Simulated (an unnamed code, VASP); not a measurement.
# Two plane-wave programs on AlAs

INCAR

```
ALGO = Normal ; EDIFF = 1E-6
ENCUT = 500 ; GGA = PE
GGA_COMPAT = F ; ISIF = 2
ISMEAR = 0 ; LASPH = T
LCHARG = T ; LELF = T
LREAL = F ; LVHAR = T
LWAVE = F ; NBANDS = 11
NELM = 120 ; PREC = Accurate
SIGMA = 0.01
```

File KPOINTS:

```
k-points
0
Gamma
  9 9 9
```

Contents of POSCAR:

```
AlAs
1.0
   -0.0228210478      2.8469765911      2.8469765911
    2.8469765911     -0.0228210478      2.8469765911
    2.8469765911      2.8469765911     -0.0228210478
Al As
1 1
Direct
   -0.0005911967     -0.0005911967     -0.0005911967
    0.2505911967      0.2505911967      0.2505911967
```

Input for the unnamed code:

```yaml
crystal:
  lattice:
    - [-0.022821048, 2.8469765913, 2.8469765913]
    - [2.8469765913, -0.022821048, 2.8469765913]
    - [2.8469765913, 2.8469765913, -0.022821048]
  atoms:
    - { symbol: Al, position: [-0.0005911967, -0.0005911967, -0.0005911967] }
    - { symbol: As, position: [0.2505911967, 0.2505911967, 0.2505911967] }
basis:
  ecutwfc: 420
kpoints:
  mp_grid: { grid: [9, 9, 9] }
  band_path:
    path:
      - [0.0, 0.0, 0.0]
      - [0.0, 0.0, 0.0]
      - [0.5, 0.5, 0.0]
      - [0.0, 0.5, 0.5]
      - [0.5, 0.5, 0.5]
      - [0.0, 0.0, 0.5]
      - [0.006253318, 0.006253318, 0.006253318]
      - [-0.006253318, -0.006253318, -0.006253318]
      - [0.006253318, 0.006253318, 0.006253318]
      - [-0.006253318, -0.006253318, -0.006253318]
    npoints: 1
hamiltonian:
  xc: pbe
  pseudopotentials: { kind: paw }
scf:
  occupations: { method: fixed }
  n_extra_bands: 5
output:
  forces: true
  stress: true
  eigenvalues: true
```

Alike in both runs: task single point; functional PBE; k mesh 9 × 9 × 9; no spin polarisation.

```csv
,VASP,unnamed code
version,VASP 6.6.1,unnamed code
potentials or method,"VASP PAW PBE potentials, release 64 (Al, As), cutoff 500 eV","scalar-relativistic, plane waves, PAW"
occupations,"gaussian, width 0.01 eV",fixed
valence electrons in the cell,8,18
```

```csv
,VASP,unnamed code,unnamed code less VASP
gap on the k mesh at the Fermi level (eV),1.48,1.49,+0.010
least direct gap on the mesh (eV),1.76,1.75,-0.006
pressure (GPa),0.6,0.4,-0.16
"traceless stress, the component that is largest in VASP (GPa)",0.41,0.41,-0.002
```

VASP's potentials hold 8 valence electrons a cell and the unnamed code's 18, so a difference there can come from the potentials and not from the codes.

Run times:

- unnamed code: 1.8 s of wall time on 4 threads of an Intel Xeon Platinum 8259CL (Skylake/Cascade Lake), started by `dft run input.yaml --threads 4 --pin off --max-ram 8192MiB --backend cpu --events-out ev --progress --plain --runs-dir out`.

Each time is that of a single run on a shared host, so it is rough. A time includes anything else that the run computed. The unnamed code was a development build.
